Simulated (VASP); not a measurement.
# BaTa3O2 (P-4m2) in VASP: further runs

The runs below take BaTa3O2 through single point, with PBE.

All numbers are computed with VASP 6.6.1; they aren't measurements. Logs are shortened: lines on timing, memory, paths and dates and some standing lists are left out, and cuts for length are marked.

## (1) The cell of the first run

It takes space group P-4m2 (No. 115, tetragonal). The conventional cell has a = 3.548 Å, b = 3.548 Å, c = 7.777 Å, α = 90.00°, β = 90.00°, γ = 90.00°. Within 3.3 Å of Ba (site symmetry -4m2) lie 4 Ta at 2.51 Å and 4 O at 2.73 Å. Ta (site symmetry -4m2) has 4 Ba at 2.51 Å and 4 O at 2.73 Å within 3.3 Å. Within 3.6 Å of Ta (site symmetry 2mm) lie 5 O at 2.67 to 2.74 Å and 10 Ta at 3.11 to 3.55 Å and 2 Ba at 3.46 Å. Within 3.6 Å of O (site symmetry 2mm) lie 7 Ta at 2.67 to 2.74 Å and 2 Ba at 2.73 Å and 4 O at 3.55 Å.

The cell was generated, and may not be a known phase.

## (2) Single point, PBE

Contents of INCAR:

```
PREC = Accurate ; ENCUT = 520
EDIFF = 1E-7 ; ISMEAR = 0
SIGMA = 0.1 ; LREAL = False
LASPH = True ; NELM = 100
ALGO = Normal ; ISIF = 2
LWAVE = False ; LCHARG = False
GGA = PE ; NBANDS = 36
```

Contents of KPOINTS:

```
Automatic mesh
0
Gamma
  6 6 2
```

Contents of POSCAR:

```
BaTa3O2
1.0
    3.5483469300      0.0000000000      0.0000000000
    0.0000000000      3.5483469300      0.0000000000
    0.0000000000      0.0000000000      7.7766666900
Ba Ta O
1 3 2
Direct
    0.0000000000      0.0000000000      0.0000000000
    0.5000000000      0.5000000000      0.0000000000
    0.0000000000      0.5000000000      0.3820000000
    0.5000000000      0.0000000000      0.6180000000
    0.0000000000      0.5000000000      0.7340000300
    0.5000000000      0.0000000000      0.2659999700
```

Potentials or basis: VASP PAW PBE potentials, release 64 (Ba_sv, Ta_pv, O).

Started as:

```bash
> cat potpaw_PBE.64/Ba_sv/POTCAR potpaw_PBE.64/Ta_pv/POTCAR potpaw_PBE.64/O/POTCAR > POTCAR
> mpirun -np 1 vasp_std > vasp.out
```

OUTCAR:

```text
PREC = Accurate
   ENCUT = 520
   EDIFF = 1E-7
   ISMEAR = 0
   LREAL = False
   LASPH = True
   NELM = 100
   ISIF = 2
   GGA = PE

 ion  position               nearest neighbor table
   1  0.000  0.000  0.000-   2 2.51   2 2.51   2 2.51   2 2.51   5 2.73   6 2.73   6 2.73   5 2.73
                             3 3.46   4 3.46   3 3.46   4 3.46
   2  0.500  0.500  0.000-   1 2.51   1 2.51   1 2.51   1 2.51   6 2.73   6 2.73   5 2.73   5 2.73
                             3 3.46   3 3.46   4 3.46   4 3.46
   3  0.000  0.500  0.382-   6 2.67   6 2.67   6 2.67   6 2.67   5 2.74   4 3.11   4 3.11   4 3.11
                             4 3.11   1 3.46   2 3.46   1 3.46   2 3.46
   4  0.500  0.000  0.618-   5 2.67   5 2.67   5 2.67   5 2.67   6 2.74   3 3.11   3 3.11   3 3.11
                             3 3.11   2 3.46   2 3.46   1 3.46   1 3.46
   5  0.000  0.500  0.734-   4 2.67   4 2.67   4 2.67   4 2.67   2 2.73   2 2.73   1 2.73   1 2.73
                             3 2.74
   6  0.500  0.000  0.266-   3 2.67   3 2.67   3 2.67   3 2.67   2 2.73   1 2.73   1 2.73   2 2.73
                             4 2.74

  LATTYP: Found a simple tetragonal cell.
 ALAT       =     3.5483469300
 C/A-ratio  =     2.1916308758

  Lattice vectors:

 A1 = (   3.5483469300,   0.0000000000,   0.0000000000)
 A2 = (   0.0000000000,   3.5483469300,   0.0000000000)
 A3 = (   0.0000000000,   0.0000000000,   7.7766666900)

Analysis of symmetry for initial positions (statically):
=====================================================================
 Subroutine PRICEL returns:
 Original cell was already a primitive cell.

 Routine SETGRP: Setting up the symmetry group for a
 simple tetragonal supercell.

 Subroutine GETGRP returns: Found  8 space group operations
 (whereof  8 operations were pure point group operations)
 out of a pool of 16 trial point group operations.

The static configuration has the point symmetry D_2d.

Analysis of symmetry for dynamics (positions and initial velocities):
=====================================================================
 Subroutine PRICEL returns:
 Original cell was already a primitive cell.

 Routine SETGRP: Setting up the symmetry group for a
 simple tetragonal supercell.

 Subroutine GETGRP returns: Found  8 space group operations
 (whereof  8 operations were pure point group operations)
 out of a pool of 16 trial point group operations.

The dynamic configuration has the point symmetry D_2d.

 Subroutine INISYM returns: Found  8 space group operations
 (whereof  8 operations are pure point group operations),
[... 102 lines left out ...]
   NSW    =      0    number of steps for IOM
   IBRION =     -1    ionic relax: 0-MD 1-quasi-New 2-CG
   NFREE  =      0    steps in history (QN), initial steepest desc. (CG)
   ISIF   =      2    stress and relaxation
   ISYM   =      2    0-nonsym 1-usesym 2-fastsym
   POTIM  = 0.5000    time-step for ionic-motion
   TEBEG  =    0.0;   TEEND  =   0.0 temperature during run
   PSTRESS=    0.0 pullay stress
   NELECT =      55.0000    total number of electrons
   NUPDOWN=      -1.0000    fix difference up-down
   EMIN   =  10.00;   EMAX   =-10.00  energy-range for DOS
   EFERMI =   0.00;   METHOD = LEGACY
   ISMEAR =     0;   SIGMA  =   0.10  broadening in eV -4-tet -1-fermi 0-gaus
   EFERMI_NEDOS =   21; number of points for ismear=-14 and -15
   IALGO  =     38    algorithm
   IMIX   =      4    mixing-type and parameters
     AMIX     =   0.40;   BMIX     =  1.00
     AMIX_MAG =   1.60;   BMIX_MAG =  1.00
  volume/ion in A,a.u.               =      16.32       110.13
  Fermi-wavevector in a.u.,A,eV,Ry     =   1.350767  2.552580 24.824811  1.824572
  Thomas-Fermi vector in A             =   2.478245
   LORBIT       =      0    0 simple, 1 ext, 2 COOP (PROOUT), +10 PAW based schemes
   GGA     = PE    functional components
   LHFCALC =     F    Hartree Fock is set to
   AEXX    =    0.0000 exact exchange contribution
   IVDW    =     0    specifies the selected vdW correction
   LEPSILON=     F    determine dielectric tensor
   LRPA    =     F    only Hartree local field effects (RPA)
 non-spin polarized calculation
 Gauss-broadening in eV      SIGMA  =   0.10
  energy-cutoff  :      520.00
  volume of cell :       97.91
 maximum number of plane-waves:      2677
 NGX is ok and might be reduce to    28

 number of electron      55.0000009 magnetization

 Free energy of the ion-electron system (eV)
  ---------------------------------------------------
  ext. energy  EPLUGINS =         0.00000000
  ---------------------------------------------------
  free energy    TOTEN  =       -40.29158249 eV

  energy without entropy =      -40.25693310  energy(sigma->0) =      -40.27425779

 E-fermi :   5.7945     XC(G=0): -11.8477

 val. band max:        5.7786710849   @ k =   0.1667   0.1667   0.0000
 cond. band min:       5.8018815383   @ k =   0.5000   0.5000   0.0000
 fundamental gap:      0.0232104535
 Fermi energy:         5.7945399727

 k-point     1 :       0.0000    0.0000    0.0000
  band No.  band energies     occupation
      1     -29.8975      2.00000
      2     -29.8975      2.00000
      3     -29.7614      2.00000
      4     -29.7081      2.00000
      5     -29.7081      2.00000
      6     -29.5832      2.00000
[... 769 lines left out ...]
     35       8.2592      0.00000
     36       8.4073      0.00000

------------------------ aborting loop because EDIFF is reached ----------------------------------------

  FORCE on cell =-STRESS in cart. coord.  units (eV):
  Direction    XX          YY          ZZ          XY          YZ          ZX
  --------------------------------------------------------------------------------------
  -------------------------------------------------------------------------------------
  Total       12.6850458     12.6850458     -8.4234922      0.0000000      0.0000000      0.0000000
  in kB      207.5663682    207.5663682   -137.8342428      0.0000000      0.0000000      0.0000000
  external PRESSURE =      92.4328312 kB  Pullay stress =       0.0000000 kB

 VOLUME and BASIS-vectors are now :
 -----------------------------------------------------------------------------
  energy-cutoff  :      520.00
  volume of cell :       97.91
      direct lattice vectors                 reciprocal lattice vectors
     3.548346930  0.000000000  0.000000000     0.281821372  0.000000000  0.000000000
     0.000000000  3.548346930  0.000000000     0.000000000  0.281821372  0.000000000
     0.000000000  0.000000000  7.776666690     0.000000000  0.000000000  0.128589798

 POSITION                                       TOTAL-FORCE (eV/Angst)
 -----------------------------------------------------------------------------------
      0.00000      0.00000      0.00000        -0.000000     -0.000000      0.000000
      1.77417      1.77417      0.00000        -0.000000      0.000000      0.000000
      0.00000      1.77417      2.97069         0.000000     -0.000000      0.310624
      1.77417      0.00000      4.80598        -0.000000     -0.000000     -0.310624
      0.00000      1.77417      5.70807         0.000000     -0.000000     -0.722752
      1.77417      0.00000      2.06859        -0.000000     -0.000000      0.722752
 -----------------------------------------------------------------------------------
    total drift:                                0.000000      0.000000     -0.000000

  FREE ENERGIE OF THE ION-ELECTRON SYSTEM (eV)
  ---------------------------------------------------
  free  energy   TOTEN  =       -40.2915824874 eV

  energy  without entropy=      -40.2569331001  energy(sigma->0) =      -40.27425779
```

OSZICAR:

```text
N       E                     dE             d eps       ncg     rms          rms(c)
DAV:   1     0.522742281440E+03    0.52274E+03   -0.29902E+04  1440   0.153E+03
DAV:   2    -0.172406833460E+02   -0.53998E+03   -0.52470E+03  1640   0.432E+02
DAV:   3    -0.539941305936E+02   -0.36753E+02   -0.35894E+02  1884   0.102E+02
DAV:   4    -0.550902258528E+02   -0.10961E+01   -0.10881E+01  2112   0.154E+01
DAV:   5    -0.551069375613E+02   -0.16712E-01   -0.16680E-01  1856   0.172E+00    0.336E+01
DAV:   6    -0.667853714415E+02   -0.11678E+02   -0.46264E+02  2144   0.448E+01    0.222E+01
DAV:   7    -0.399200161481E+02    0.26865E+02   -0.77347E+01  2040   0.336E+01    0.173E+01
DAV:   8    -0.408200649655E+02   -0.90005E+00   -0.18696E+01  1836   0.142E+01    0.997E+00
DAV:   9    -0.405277964045E+02    0.29227E+00   -0.86559E+00  1908   0.916E+00    0.287E+00
DAV:  10    -0.403139110642E+02    0.21389E+00   -0.12458E+00  1908   0.337E+00    0.152E+00
DAV:  11    -0.402909923258E+02    0.22919E-01   -0.97343E-02  1936   0.144E+00    0.672E-01
DAV:  12    -0.402924853355E+02   -0.14930E-02   -0.10703E-02  1784   0.521E-01    0.346E-01
DAV:  13    -0.402916999467E+02    0.78539E-03   -0.64712E-03  1912   0.329E-01    0.115E-01
DAV:  14    -0.402916015817E+02    0.98365E-04   -0.35644E-04  1808   0.972E-02    0.552E-02
DAV:  15    -0.402915849006E+02    0.16681E-04   -0.95711E-05  1840   0.457E-02    0.184E-02
DAV:  16    -0.402915828841E+02    0.20165E-05   -0.14671E-05  2016   0.150E-02    0.695E-03
DAV:  17    -0.402915824722E+02    0.41197E-06   -0.13602E-06  1764   0.577E-03    0.343E-03
DAV:  18    -0.402915824874E+02   -0.15256E-07   -0.37805E-07  1308   0.285E-03
   1 F= -.40291582E+02 E0= -.40274258E+02  d E =-.346494E-01
```

Wall time 2 min (1 thread of Intel Xeon Platinum 8488C (Sapphire Rapids), shared host); peak memory 0.24 GiB.

What came out:

```
Free energy            : -40.2916 eV
Pressure               : 9.2 GPa
Largest force          : 0.723 eV/Å
Band gap on the k mesh : zero (an odd number of electrons rules out a gap without spin polarisation)
```

Forces on the atoms (eV/Å):
```
Ba   0.000  0.000  0.000
Ta   0.000  0.000  0.000
Ta   0.000  0.000  0.311
Ta   0.000  0.000 -0.311
O    0.000  0.000 -0.723
O    0.000  0.000  0.723
```

Caveat: the k points lie up to 0.40 Å⁻¹ apart, too coarse for converged energies and pressures of a metal; spin-orbit coupling is left out, which moves the levels of the heavy elements.

## (3) Single point, PBE

This run uses another cell than the first one, of 18.31 Å³/atom.

Contents of INCAR:

```
SYSTEM = BaTa3O2
PREC     = Accurate       ! precision mode
ENCUT    = 520            ! plane-wave cutoff, eV
EDIFF    = 1E-6           ! SCF threshold, eV
ISMEAR   = 0              ! smearing method
SIGMA    = 0.1            ! smearing width, eV
LREAL    = .False.        ! projectors in reciprocal space
LASPH    = .True.         ! aspherical terms in the spheres
NELM     = 80             ! most SCF steps
ALGO     = Normal         ! electronic algorithm
ISIF     = 2              ! what is computed and relaxed
LWAVE    = .False.        ! write WAVECAR
LCHARG   = .True.         ! write CHGCAR
GGA      = PE             ! functional
LELF     = .True.         ! ELF
LVHAR    = .True.       
NBANDS   = 36             ! bands
```

Contents of KPOINTS:

```
Automatic mesh
0
Gamma
  4 4 4
  0 0 0
```

Contents of POSCAR:

```
BaTa3O2
1.0
    4.5929632926      0.0000000000      0.0000000000
    0.0000000000      4.5929632926      0.0000000000
    0.0000000000      0.0000000000      5.2080929338
Ba Ta O
1 3 2
Direct
    0.0000000000      0.0000000000      0.0000000000
    0.5000000000      0.5000000000      0.0000000000
    0.0000000000      0.5000000000      0.5272004970
    0.5000000000      0.0000000000      0.4727995030
    0.0000000000      0.5000000000      0.9019625127
    0.5000000000      0.0000000000      0.0980374873
```

Potentials or basis: VASP PAW PBE potentials, release 64 (Ba_sv, Ta_pv, O).

Started as:

```bash
> cat potpaw_PBE.64/Ba_sv/POTCAR potpaw_PBE.64/Ta_pv/POTCAR potpaw_PBE.64/O/POTCAR > POTCAR
> mpirun -np 1 vasp_std > vasp.out
```

Run time: 96 s. Hardware: 1 thread of Intel Xeon Platinum 8488C (Sapphire Rapids), shared host; peak memory 0.24 GiB.

Results (log left out):

* Free energy: -48.3639 eV
* Pressure: 2.4 GPa
* Largest force: 0.105 eV/Å
* Band gap on the k mesh: zero (an odd number of electrons rules out a gap without spin polarisation)

Forces on the atoms (eV/Å):
```
Ba   0.000  0.000  0.000
Ta   0.000  0.000  0.000
Ta   0.000  0.000 -0.043
Ta   0.000  0.000  0.043
O    0.000  0.000 -0.105
O    0.000  0.000  0.105
```

Stress tensor (GPa, compression positive):
```
2.84 0.00 0.00
0.00 2.84 0.00
0.00 0.00 1.57
```

Levels at points of the mesh, in eV from the Fermi level:
```
           k point  band 24  band 25  band 26  band 27  band 28  band 29  band 30  band 31
(0.00, 0.00, 0.00)    -2.34    -0.85    -0.85    -0.54     0.25     0.49     1.25     1.25
(0.50, 0.00, 0.00)    -1.32    -1.21    -0.79    -0.58     0.34     0.55     0.57     0.78
(0.50, 0.50, 0.00)    -1.68    -1.37    -1.00    -1.00    -0.61    -0.01     0.61     1.03
(0.00, 0.00, 0.50)    -1.58    -1.55    -1.37    -0.21    -0.21     0.38     0.38     1.84
(0.50, 0.00, 0.50)    -1.35    -1.21    -0.64    -0.44     0.10     0.31     0.58     1.27
(0.50, 0.50, 0.50)    -1.61    -0.85    -0.45     0.43     0.43     1.01     1.08     1.58
```

Caveat: spin-orbit coupling is left out, which moves the levels of the heavy elements.

## (4) Single point, PBE

This run uses another cell than the first one, of 18.17 Å³/atom.

Contents of INCAR:

```
SYSTEM = BaTa3O2
PREC = Accurate
ENCUT = 520
EDIFF = 1E-7
ISMEAR = 0
SIGMA = 0.1
LREAL = .FALSE.
LASPH = .TRUE.
NELM = 60
ALGO = Normal
ISIF = 2
LWAVE = .FALSE.
LCHARG = .FALSE.
GGA = PE
NBANDS = 36
```

Contents of KPOINTS:

```
regular mesh
0
G
  6 6 2
  0 0 0
```

Contents of POSCAR:

```
BaTa3O2
1.0
    4.5877796950      0.0000000000      0.0000000000
    0.0000000000      4.5877796950      0.0000000000
    0.0000000000      0.0000000000      5.1793992932
Ba Ta O
1 3 2
Direct
    0.0000000000      0.0000000000      0.0000000000
    0.5000000000      0.5000000000      0.0000000000
    0.0000000000      0.5000000000      0.5229161197
    0.5000000000      0.0000000000      0.4770838803
    0.0000000000      0.5000000000      0.8998627786
    0.5000000000      0.0000000000      0.1001372214
```

Started as:

```bash
> cat potpaw_PBE.64/Ba_sv/POTCAR potpaw_PBE.64/Ta_pv/POTCAR potpaw_PBE.64/O/POTCAR > POTCAR
> mpirun -np 1 vasp_std > vasp.out
```

Wall time 1.8 min (1 thread of Intel Xeon Platinum 8488C (Sapphire Rapids), shared host); peak memory 0.24 GiB.

It converged, with:

```
Free energy            : -48.5005 eV
Pressure               : 2.4 GPa
Largest force          : 0.091 eV/Å
Band gap on the k mesh : zero (an odd number of electrons rules out a gap without spin polarisation)
```

Forces on the atoms (eV/Å):
```
Ba   0.000  0.000  0.000
Ta   0.000  0.000  0.000
Ta   0.000  0.000 -0.060
Ta   0.000  0.000  0.060
O    0.000  0.000 -0.091
O    0.000  0.000  0.091
```

Stress tensor (GPa, compression positive):
```
3.05 0.00 0.00
0.00 3.05 0.00
0.00 0.00 1.17
```

Levels at points of the mesh, in eV from the Fermi level:
```csv
k point,band 24,band 25,band 26,band 27,band 28,band 29,band 30,band 31
"(0.00, 0.00, 0.00)",-2.29,-0.79,-0.79,-0.46,0.35,0.52,1.35,1.35
"(0.50, 0.00, 0.00)",-1.24,-1.13,-0.71,-0.47,0.40,0.64,0.69,0.83
"(0.50, 0.50, 0.00)",-1.58,-1.33,-0.94,-0.94,-0.48,0.07,0.64,1.15
"(0.00, 0.00, 0.50)",-1.51,-1.49,-1.24,-0.15,-0.15,0.46,0.46,1.93
"(0.50, 0.00, 0.50)",-1.26,-1.12,-0.51,-0.33,0.17,0.41,0.63,1.33
"(0.50, 0.50, 0.50)",-1.52,-0.76,-0.35,0.52,0.52,1.05,1.29,1.66
```

Caveat: the k points lie up to 0.61 Å⁻¹ apart, too coarse for converged energies and pressures of a metal; spin-orbit coupling is left out, which moves the levels of the heavy elements.

## (5) Overview

| cell | k mesh | gap on the mesh (eV) | pressure (GPa) | largest force (eV/Å) |
| --- | --- | --- | --- | --- |
| a = 3.548, b = 3.548, c = 7.777 Å, 6 atoms, atomic positions A | 6 × 6 × 2 | none | 9.2 | 0.72 |
| a = 4.593, b = 4.593, c = 5.208 Å, 6 atoms, atomic positions B | 4 × 4 × 4 | none | 2.4 | 0.10 |
| a = 4.588, b = 4.588, c = 5.179 Å, 6 atoms, atomic positions C | 6 × 6 × 2 | none | 2.4 | 0.09 |

Alike in all rows: task single point; level PBE; potentials or basis VASP PAW PBE potentials, release 64 (Ba_sv, Ta_pv, O); no spin polarisation; cutoff (eV) 520; smearing gaussian 0.1 eV.

Caveats: some runs use coarse meshes; spin-orbit coupling is left out, which moves the levels of the heavy elements.

Total energies depend on the potentials used, so only differences within one code and one set of settings carry meaning.

The gap in the log of VASP goes by the Fermi energy; the results here count the filled bands.